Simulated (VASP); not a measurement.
Wanted: the native input for a VASP 6.6.1 run.

```
Task                   : single point
Functional             : r2SCAN
Potentials or basis    : VASP PAW PBE potentials, release 64 (Bi_d, Ti_sv, F)
Cutoff                 : 520 eV
k mesh                 : 4 × 4 × 4
Occupations            : fermi-dirac, width 0.1 eV
Spin                   : collinear spin
Starting moments       : [0.0, 0.7, 0.0, 0.0, 0.0, 0.0, 0.0, 0.0] μB
Dipole correction      : no
Further INCAR settings : ALGO = Normal; EDIFF = 1e-07; NBANDS = 48
```

TiBiF6:

```
Bi Ti F
1.0
     2.64323    4.57820    0.00000
    -2.64323    4.57820    0.00000
     0.00000   -3.05213    4.73515
Bi Ti F
1 1 6
Cartesian
  0.0000 3.0521 2.3676
  0.0000 0.0000 0.0000
  -1.0044 1.6085 3.5987
  1.7525 2.9041 3.5987
  -0.7480 4.6438 3.5987
  1.0044 4.4958 1.1364
  -1.7525 3.2002 1.1364
  0.7480 1.4604 1.1364
```

One way to write it, as run:

POSCAR

```
TiBiF6
1.0
    2.6432274600      4.5782009700      0.0000000000
   -2.6432274600      4.5782009700      0.0000000000
    0.0000000000     -3.0521313100      4.7351512400
Bi Ti F
1 1 6
Direct
    0.5000000000      0.5000000000      0.5000000000
    0.0000000000      0.0000000000      0.0000000000
    0.2390000000      0.6190000000      0.7600000000
    0.9020000000      0.2390000000      0.7600000000
    0.6190000000      0.9020000000      0.7600000000
    0.7610000000      0.3810000000      0.2400000000
    0.0980000000      0.7610000000      0.2400000000
    0.3810000000      0.0980000000      0.2400000000
```

INCAR.step1

```
PREC = Accurate
ENCUT = 520
ISMEAR = -1
SIGMA = 0.1
LREAL = F
LASPH = T
NELM = 150
ISPIN = 2
MAGMOM = 0 0.7 0 0 0 0 0 0
LMAXMIX = 4
NBANDS = 48
GGA = PE
ALGO = Normal
EDIFF = 1E-4
LWAVE = T
LCHARG = F
```

INCAR.step2

```
PREC = Accurate
ENCUT = 520
EDIFF = 1E-7
ISMEAR = -1
SIGMA = 0.1
LREAL = F
LASPH = T
NELM = 150
ALGO = Normal
ISIF = 2
LWAVE = F
LCHARG = F
ISPIN = 2
MAGMOM = 0 0.7 0 0 0 0 0 0
LORBIT = 11
LMAXMIX = 4
METAGGA = R2SCAN
LMIXTAU = T
NBANDS = 48
ISTART = 1
```

KPOINTS

```
regular mesh
0
Gamma
  4 4 4
```

Potentials or basis: VASP PAW PBE potentials, release 64 (Bi_d, Ti_sv, F).

Run with:

```console
$ cat potpaw_PBE.64/Bi_d/POTCAR potpaw_PBE.64/Ti_sv/POTCAR potpaw_PBE.64/F/POTCAR > POTCAR
$ cp INCAR.step1 INCAR
$ mpirun -np 1 vasp_std > vasp.out
$ cp INCAR.step2 INCAR
$ mpirun -np 1 vasp_std > vasp.out
```

It gave:

The pressure is 10.3 GPa, the largest force is 2.011 eV/Å and the band gap on the k mesh is zero (filled and empty bands overlap). The net moment is 1.00 μB per cell, the site moments are Bi +0.00; Ti +0.92; F -0.00 μB and the valence electrons inside the program's atomic spheres are Bi 12.53; Ti 10.03; F 6.15.

Caveat: the k points lie up to 0.36 Å⁻¹ apart; the PAW data sets were made with another functional, which shifts forces and pressure a little; spin-orbit coupling is left out, which moves the levels of the heavy elements; semilocal functionals often make such compounds metallic where correlation or magnetic order opens a gap, which also shifts bond lengths.

Wall time 18 min on 1 thread of AMD EPYC 7R13 (shared host), peak memory 0.41 GiB.
